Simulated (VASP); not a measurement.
Al18O, 19 atoms in the cell. The cell holds a slab with vacuum, 19 atoms: a = 12.150 Å, b = 5.728 Å, c = 14.864 Å, α = 90.00°, β = 90.00°, γ = 90.00°. 

| Quantity | Value |
| --- | --- |
| Program | VASP 6.6.1 |
| Task | relaxation of the atoms |
| Functional | PBE |
| Potentials or basis | VASP PAW PBE potentials, release 64 (Al, O) |
| Cutoff | 520 eV |
| k mesh | 2 × 4 × 1 |
| Occupations | gaussian, width 0.05 eV |
| Spin | no spin polarisation |
| Dipole correction | no |
| Atoms held fixed (from 0) | [0, 1, 2, 3, 4, 5] |
| Further INCAR settings | LREAL = Auto; ALGO = Normal; EDIFF = 1e-07; IBRION = 2; EDIFFG = -0.03; NSW = 80 |

Potentials or basis: VASP PAW PBE potentials, release 64 (Al, O).

Run with:

```bash
$ cat potpaw_PBE.64/Al/POTCAR potpaw_PBE.64/O/POTCAR > POTCAR
$ mpirun -np 2 vasp_std > vasp.out
```

Hardware: 2 MPI ranks on Intel(R) Xeon(R) 6975P-C (Granite Rapids), on a shared host.

Q: How long does it take, and how much memory?

A: It took 55 min on 2 MPI ranks on Intel(R) Xeon(R) 6975P-C (Granite Rapids), with other jobs on the host, peak memory 1.1 GiB a rank. Counts: scf iterations 475, k points 6, ion steps 33.
